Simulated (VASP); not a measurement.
A run of VASP 6.6.1 is set up as follows.

File POSCAR:

```
InGaP2
1.0
    2.0267958385      1.1701711230      6.6445557896
   -2.0267958385      1.1701711230      6.6445557896
    0.0000000000     -2.3403422459      6.6445557896
Ga In P
1 1 2
Direct
    0.9997845563     -0.0002154437     -0.0002154437
    0.4994861162      0.4994861162      0.4994861162
    0.3702370728      0.3702370728      0.3702370728
    0.8804922547      0.8804922547      0.8804922547
```

INCAR.step1

```
SYSTEM = InGaP2
PREC = Accurate
ENCUT = 600
ISMEAR = -1
SIGMA = 0.02
LREAL = .FALSE.
LASPH = .TRUE.
NELM = 100
GGA = PE
ALGO = Normal
EDIFF = 1E-4
LWAVE = .TRUE.
LCHARG = .FALSE.
```

File INCAR.step2:

```
SYSTEM = InGaP2
PREC = Accurate
ENCUT = 600
EDIFF = 1E-6
ISMEAR = -1
SIGMA = 0.02
LREAL = .FALSE.
LASPH = .TRUE.
NELM = 100
ALGO = Normal
ISIF = 3
LWAVE = .FALSE.
LCHARG = .FALSE.
METAGGA = R2SCAN
LMIXTAU = .TRUE.
IBRION = 2
NSW = 80
EDIFFG = -0.005
ISTART = 1
```

File KPOINTS:

```
regular mesh
0
G
  6 6 6
  0 0 0
```

Potentials or basis: VASP PAW PBE potentials, release 64 (Ga_d, In_d, P).

Run with:

```sh
$ cat potpaw_PBE.64/Ga_d/POTCAR potpaw_PBE.64/In_d/POTCAR potpaw_PBE.64/P/POTCAR > POTCAR
$ cp INCAR.step1 INCAR
$ mpirun -np 1 vasp_std > vasp.out
$ cp INCAR.step2 INCAR
$ mpirun -np 1 vasp_std > vasp.out
```

Q: What does it give for the space group after relaxing (to 0.1 Å)?

A: R3m (No. 160).

Q: Estimate the band gap on the k mesh.

A: 1.08 eV.

Q: Predict the relaxed cell.

A: a = 6.976 Å, b = 6.976 Å, c = 6.976 Å, α = 33.44°, β = 33.44°, γ = 33.44°.

The path:
```
step  energy change (eV)  largest force (eV/Å)  pressure (GPa)  volume (Å³)
   1              0.0000                0.0523           -2.10        94.55
   2             -0.0128                0.0630            1.31        90.37
   3             -0.0186                0.0283            0.00        91.82
   4             -0.0187                0.0154            0.02        91.81
   5             -0.0187                0.0120            0.02        91.80
   6             -0.0187                0.0091            0.03        91.79
   7             -0.0187                0.0126            0.02        91.79
   8             -0.0187                0.0097           -0.02        91.84
   9             -0.0187                0.0053            0.01        91.81
  10             -0.0187                0.0048            0.01        91.81
```

Caveat: the PAW data sets were made with another functional, which shifts forces and pressure a little; spin-orbit coupling is left out, which moves the levels of the heavy elements. A k mesh can miss the band edges.

Timing: the r2SCAN cell relaxation behind this (4 atoms in its input) took 43 min on one MPI rank of Intel Xeon 6975P-C (Granite Rapids). The host was shared with other jobs, which can slow a run.
